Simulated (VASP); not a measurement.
# Nb2O7 (Fd-3m) in VASP: relaxation of the atoms with PBE

Aim: the relaxation of the atoms of Nb2O7 with PBE.

All numbers are computed with VASP 6.6.1; they aren't measurements. Logs are shortened: lines on timing, memory, paths and dates and some standing lists are left out, and cuts for length are marked.

**1. The cell of the first run**

The structure is cubic, space group Fd-3m (No. 227). Conventional cell: a = 10.569 Å, b = 10.569 Å, c = 10.569 Å, α = 90.00°, β = 90.00°, γ = 90.00°. Nb (site symmetry -3m) has 6 O at 1.99 Å within 2.6 Å. O (site symmetry 2mm) has 2 Nb at 1.99 Å within 2.6 Å. Within 4.4 Å of O (site symmetry -43m) lie 18 O at 3.29 to 3.79 Å and 12 Nb at 4.38 Å.

**2. Relaxation of the atoms, PBE**

The input, INCAR:

```
SYSTEM = Nb2O7
ALGO = Normal
EDIFF = 1E-6
EDIFFG = -0.02
ENCUT = 520
GGA = PE
IBRION = 2
ISIF = 2
ISMEAR = -1
KPAR = 2
LASPH = .True.
LCHARG = .False.
LREAL = Auto
LWAVE = .False.
NELM = 100
NSW = 80
PREC = Accurate
SIGMA = 0.05
```

The input, KPOINTS:

```
k-points
0
Gamma
  4 4 4
  0 0 0
```

The input, POSCAR:

```
Nb2O7
1.0
    0.0000000000      5.2845000000      5.2845000000
    5.2845000000      0.0000000000      5.2845000000
    5.2845000000      5.2845000000      0.0000000000
Nb O
4 14
Direct
    0.1250000000      0.1250000000      0.1250000000
    0.6250000000      0.1250000000      0.1250000000
    0.1250000000      0.1250000000      0.6250000000
    0.1250000000      0.6250000000      0.1250000000
    0.4390000000      0.0610000000      0.0610000000
    0.8110000000      0.1890000000      0.8110000000
    0.0610000000      0.4390000000      0.4390000000
    0.1890000000      0.8110000000      0.1890000000
    0.0610000000      0.4390000000      0.0610000000
    0.8110000000      0.8110000000      0.1890000000
    0.4390000000      0.0610000000      0.4390000000
    0.1890000000      0.1890000000      0.8110000000
    0.8110000000      0.1890000000      0.1890000000
    0.0610000000      0.0610000000      0.4390000000
    0.1890000000      0.8110000000      0.8110000000
    0.4390000000      0.4390000000      0.0610000000
    0.7500000000      0.7500000000      0.7500000000
    0.5000000000      0.5000000000      0.5000000000
```

Potentials or basis: VASP PAW PBE potentials, release 64 (Nb_sv, O).

Launch:

```
> cat potpaw_PBE.64/Nb_sv/POTCAR potpaw_PBE.64/O/POTCAR > POTCAR
> mpirun -np 2 vasp_std > vasp.out
```

OUTCAR:

```text
SYSTEM = Nb2O7
   EDIFF = 1E-6
   EDIFFG = -0.02
   ENCUT = 520
   GGA = PE
   IBRION = 2
   ISIF = 2
   ISMEAR = -1
   LASPH = .True.
   LREAL = Auto
   NELM = 100
   NSW = 80
   PREC = Accurate

 ion  position               nearest neighbor table
   1  0.125  0.125  0.125-   5 1.99   8 1.99   9 1.99  12 1.99  13 1.99  14 1.99
   2  0.625  0.125  0.125-   5 1.99   6 1.99  10 1.99  11 1.99  13 1.99  16 1.99
   3  0.125  0.125  0.625-   6 1.99   7 1.99  11 1.99  12 1.99  14 1.99  15 1.99
   4  0.125  0.625  0.125-   7 1.99   8 1.99   9 1.99  10 1.99  15 1.99  16 1.99
   5  0.439  0.061  0.061-   1 1.99   2 1.99
   6  0.811  0.189  0.811-   2 1.99   3 1.99
   7  0.061  0.439  0.439-   3 1.99   4 1.99
   8  0.189  0.811  0.189-   1 1.99   4 1.99
   9  0.061  0.439  0.061-   1 1.99   4 1.99
  10  0.811  0.811  0.189-   2 1.99   4 1.99
  11  0.439  0.061  0.439-   2 1.99   3 1.99
  12  0.189  0.189  0.811-   1 1.99   3 1.99
  13  0.811  0.189  0.189-   1 1.99   2 1.99
  14  0.061  0.061  0.439-   1 1.99   3 1.99
  15  0.189  0.811  0.811-   3 1.99   4 1.99
  16  0.439  0.439  0.061-   2 1.99   4 1.99
  17  0.750  0.750  0.750-
  18  0.500  0.500  0.500-

  LATTYP: Found a face centered cubic cell.
 ALAT       =    10.5690000000

  Lattice vectors:

 A1 = (   0.0000000000,   5.2845000000,   5.2845000000)
 A2 = (   5.2845000000,   0.0000000000,   5.2845000000)
 A3 = (   5.2845000000,   5.2845000000,   0.0000000000)

Analysis of symmetry for initial positions (statically):
=====================================================================
 Subroutine PRICEL returns:
 Original cell was already a primitive cell.

 Routine SETGRP: Setting up the symmetry group for a
 face centered cubic supercell.

 Subroutine GETGRP returns: Found 48 space group operations
 (whereof 24 operations were pure point group operations)
 out of a pool of 48 trial point group operations.

The static configuration has the point symmetry T_d .
 The point group associated with its full space group is O_h .

Analysis of symmetry for dynamics (positions and initial velocities):
=====================================================================
 Subroutine PRICEL returns:
 Original cell was already a primitive cell.

 Routine SETGRP: Setting up the symmetry group for a
 face centered cubic supercell.

 Subroutine GETGRP returns: Found 48 space group operations
 (whereof 24 operations were pure point group operations)
 out of a pool of 48 trial point group operations.

The dynamic configuration has the point symmetry T_d .
 The point group associated with its full space group is O_h .

 Subroutine INISYM returns: Found 48 space group operations
 (whereof 24 operations are pure point group operations),
 and found     1 'primitive' translations

----------------------------------------------------------------------------------------

                                     Primitive cell

  volume of cell :     295.1493

  direct lattice vectors                    reciprocal lattice vectors
     0.000000000  5.284500000  5.284500000    -0.094616331  0.094616331  0.094616331
     5.284500000  0.000000000  5.284500000     0.094616331 -0.094616331  0.094616331
     5.284500000  5.284500000  0.000000000     0.094616331  0.094616331 -0.094616331

  length of vectors
     7.473411570  7.473411570  7.473411570     0.163880292  0.163880292  0.163880292

  position of ions in fractional coordinates (direct lattice)
     0.125000000  0.125000000  0.125000000
     0.625000000  0.125000000  0.125000000
     0.125000000  0.125000000  0.625000000
     0.125000000  0.625000000  0.125000000
     0.439000000  0.061000000  0.061000000
     0.811000000  0.189000000  0.811000000
[... 10 lines left out ...]
     0.750000000  0.750000000  0.750000000
     0.500000000  0.500000000  0.500000000

  ion indices of the primitive-cell ions
   primitive index   ion index
                 1           1
                 2           2
                 3           3
                 4           4
                 5           5
                 6           6
[... 10 lines left out ...]
                17          17
                18          18

----------------------------------------------------------------------------------------

 KPOINTS: k-points

Automatic generation of k-mesh.
 Grid dimensions read from file:
 generate k-points for:    4    4    4

 Generating k-lattice:

  Cartesian coordinates                     Fractional coordinates (reciprocal lattice)
    -0.023654083  0.023654083  0.023654083     0.250000000  0.000000000  0.000000000
     0.023654083 -0.023654083  0.023654083     0.000000000  0.250000000  0.000000000
     0.023654083  0.023654083 -0.023654083     0.000000000  0.000000000  0.250000000

  Length of vectors
     0.040970073  0.040970073  0.040970073

  Shift w.r.t. Gamma in fractional coordinates (k-lattice)
     0.000000000  0.000000000  0.000000000

 Subroutine IBZKPT returns following result:
 ===========================================

 Found      8 irreducible k-points:

 Following reciprocal coordinates:
            Coordinates               Weight
  0.000000  0.000000  0.000000      1.000000
  0.250000  0.000000  0.000000      8.000000
  0.500000  0.000000  0.000000      4.000000
  0.250000  0.250000  0.000000      6.000000
  0.500000  0.250000  0.000000     24.000000
 -0.250000  0.250000  0.000000     12.000000
  0.500000  0.500000  0.000000      3.000000
 -0.250000  0.500000  0.250000      6.000000
   k-points           NKPTS =      8   k-points in BZ     NKDIM =      8   number of bands    NBANDS=     81
   number of dos      NEDOS =    301   number of ions     NIONS =     18
   total plane-waves  NPLWV = 175616
   dimension x,y,z NGX =    56 NGY =   56 NGZ =   56
   dimension x,y,z NGXF=   112 NGYF=  112 NGZF=  112
   ions per type =               4  14
   NGX,Y,Z   is equivalent  to a cutoff of  12.46, 12.46, 12.46 a.u.
   NGXF,Y,Z  is equivalent  to a cutoff of  24.91, 24.91, 24.91 a.u.
 SYSTEM =  Nb2O7
   PREC   = accura    normal or accurate (medium, high low for compatibility)
   ISTART =      0    job   : 0-new  1-cont  2-samecut
   ICHARG =      2    charge: 1-file 2-atom 10-const
   ISPIN  =      1    spin polarized calculation?
   LNONCOLLINEAR =      F non collinear calculations
   LSORBIT =      F    spin-orbit coupling
   LASPH  =      T    aspherical Exc in radial PAW
   ENCUT  =  520.0 eV  38.22 Ry    6.18 a.u.  13.90 13.90 13.90*2*pi/ulx,y,z
   NELM   =    100;   NELMIN=  2; NELMDL= -5     # of ELM steps
   EDIFF  = 0.1E-05   stopping-criterion for ELM
   LREAL  =      T    real-space projection
   EDIFFG = -.2E-01   stopping-criterion for IOM
   NSW    =     80    number of steps for IOM
   IBRION =      2    ionic relax: 0-MD 1-quasi-New 2-CG
   NFREE  =      1    steps in history (QN), initial steepest desc. (CG)
   ISIF   =      2    stress and relaxation
   ISYM   =      2    0-nonsym 1-usesym 2-fastsym
   POTIM  = 0.5000    time-step for ionic-motion
   TEBEG  =    0.0;   TEEND  =   0.0 temperature during run
   PSTRESS=    0.0 pullay stress
   NELECT =     136.0000    total number of electrons
   NUPDOWN=      -1.0000    fix difference up-down
   EMIN   =  10.00;   EMAX   =-10.00  energy-range for DOS
   EFERMI =   0.00;   METHOD = LEGACY
   ISMEAR =    -1;   SIGMA  =   0.05  broadening in eV -4-tet -1-fermi 0-gaus
   EFERMI_NEDOS =   21; number of points for ismear=-14 and -15
   IALGO  =     38    algorithm
   IMIX   =      4    mixing-type and parameters
     AMIX     =   0.40;   BMIX     =  1.00
     AMIX_MAG =   1.60;   BMIX_MAG =  1.00
  volume/ion in A,a.u.               =      16.40       110.65
  Fermi-wavevector in a.u.,A,eV,Ry     =   1.264466  2.389495 21.754013  1.598875
  Thomas-Fermi vector in A             =   2.397770
   LORBIT       =      0    0 simple, 1 ext, 2 COOP (PROOUT), +10 PAW based schemes
   GGA     = PE    functional components
   LHFCALC =     F    Hartree Fock is set to
   AEXX    =    0.0000 exact exchange contribution
   IVDW    =     0    specifies the selected vdW correction
   LEPSILON=     F    determine dielectric tensor
   LRPA    =     F    only Hartree local field effects (RPA)
 conjugate gradient relaxation of ions
 non-spin polarized calculation
  energy-cutoff  :      520.00
  volume of cell :      295.15
 maximum number of plane-waves:      7992
   NGX = 27   NGY = 27   NGZ = 27

--------------------------------------- Ionic step        1  -------------------------------------------

 number of electron     136.0000044 magnetization

 Free energy of the ion-electron system (eV)
  ---------------------------------------------------
  ext. energy  EPLUGINS =         0.00000000
  ---------------------------------------------------
  free energy    TOTEN  =      -133.06822464 eV

  energy without entropy =     -132.61326659  energy(sigma->0) =     -132.84074561

------------------------ aborting loop because EDIFF is reached ----------------------------------------

  FORCE on cell =-STRESS in cart. coord.  units (eV):
  Direction    XX          YY          ZZ          XY          YZ          ZX
  --------------------------------------------------------------------------------------
  -------------------------------------------------------------------------------------
  Total       -2.8688250     -2.8688250     -2.8688250      0.0000000      0.0000000     -0.0000000
  in kB      -15.5730236    -15.5730236    -15.5730236      0.0000000      0.0000000     -0.0000000
  external PRESSURE =     -15.5730236 kB  Pullay stress =       0.0000000 kB
[... 141 lines left out ...]
  energy  without entropy=     -132.7318467157  energy(sigma->0) =     -132.96607554

--------------------------------------- Ionic step        4  -------------------------------------------

 number of electron     135.9999989 magnetization

 Free energy of the ion-electron system (eV)
  ---------------------------------------------------
  ext. energy  EPLUGINS =         0.00000000
  ---------------------------------------------------
  free energy    TOTEN  =      -133.20109376 eV

  energy without entropy =     -132.73154761  energy(sigma->0) =     -132.96632069

 E-fermi :  -0.6703     XC(G=0):  -8.6804

 val. band max:       -0.6750708255   @ k =   0.2500   0.0000   0.0000
 cond. band min:      -0.6691444781   @ k =  -0.2500   0.5000   0.2500
 fundamental gap:      0.0059263474
 Fermi energy:        -0.6703229064

 k-point     1 :       0.0000    0.0000    0.0000
  band No.  band energies     occupation
      1     -54.8252      2.00000
      2     -54.8131      2.00000
      3     -54.8131      2.00000
      4     -54.8131      2.00000
      5     -31.1977      2.00000
      6     -31.1006      2.00000
[... 653 lines left out ...]
     79       4.0880      0.00000
     80       4.0880      0.00000
 [bands above 80 left out]

------------------------ aborting loop because EDIFF is reached ----------------------------------------

  FORCE on cell =-STRESS in cart. coord.  units (eV):
  Direction    XX          YY          ZZ          XY          YZ          ZX
  --------------------------------------------------------------------------------------
  -------------------------------------------------------------------------------------
  Total        2.8942253      2.8942253      2.8942253      0.0000000      0.0000000      0.0000000
  in kB       15.7109053     15.7109053     15.7109053      0.0000000      0.0000000      0.0000000
  external PRESSURE =      15.7109053 kB  Pullay stress =       0.0000000 kB
[... 33 lines left out ...]
  FREE ENERGIE OF THE ION-ELECTRON SYSTEM (eV)
  ---------------------------------------------------
  free  energy   TOTEN  =      -133.2010937594 eV

  energy  without entropy=     -132.7315476111  energy(sigma->0) =     -132.96632069

 reached required accuracy - stopping structural energy minimisation
```

It took 17 min on 2 MPI ranks of Intel Xeon Platinum 8259CL at 2.50GHz (Skylake/Cascade Lake), shared host; peak memory 0.52 GiB.

Results:

```
Free energy               : -133.2011 eV
Energy gained by relaxing : 7.4 meV/atom
Ionic steps               : 4
Pressure after relaxing   : 1.6 GPa
Band gap on the k mesh    : zero (bands 68 and 69 overlap by 0.14 eV)
```

Step by step:
```
step  energy change (eV)  largest force (eV/Å)  pressure (GPa)
   1              0.0000                0.4731           -1.56
   2             -0.0983                0.2389           -0.05
   3             -0.1321                0.0362            1.32
   4             -0.1329                0.0002            1.57
```

Final structure:
```
Nb O
1.0
     0.00000    5.28450    5.28450
     5.28450    0.00000    5.28450
     5.28450    5.28450    0.00000
Nb O
4 14
Direct
  0.12500 0.12500 0.12500
  0.62500 0.12500 0.12500
  0.12500 0.12500 0.62500
  0.12500 0.62500 0.12500
  0.43455 0.06545 0.06545
  0.81545 0.18455 0.81545
  0.06545 0.43455 0.43455
  0.18455 0.81545 0.18455
  0.06545 0.43455 0.06545
  0.81545 0.81545 0.18455
  0.43455 0.06545 0.43455
  0.18455 0.18455 0.81545
  0.81545 0.18455 0.18455
  0.06545 0.06545 0.43455
  0.18455 0.81545 0.81545
  0.43455 0.43455 0.06545
  0.75000 0.75000 0.75000
  0.50000 0.50000 0.50000
```

Levels at points of the mesh, in eV from the Fermi level:
```
           k point  band 65  band 66  band 67  band 68  band 69  band 70  band 71  band 72
(0.00, 0.00, 0.00)    -0.35    -0.35    -0.10    -0.10    -0.10     0.06     0.06     0.06
(0.50, 0.00, 0.00)    -0.09    -0.09    -0.08     0.03     0.04     0.04     0.08     0.08
(0.50, 0.50, 0.00)    -0.02    -0.02     0.01     0.01     0.06     0.06     0.08     0.08
```
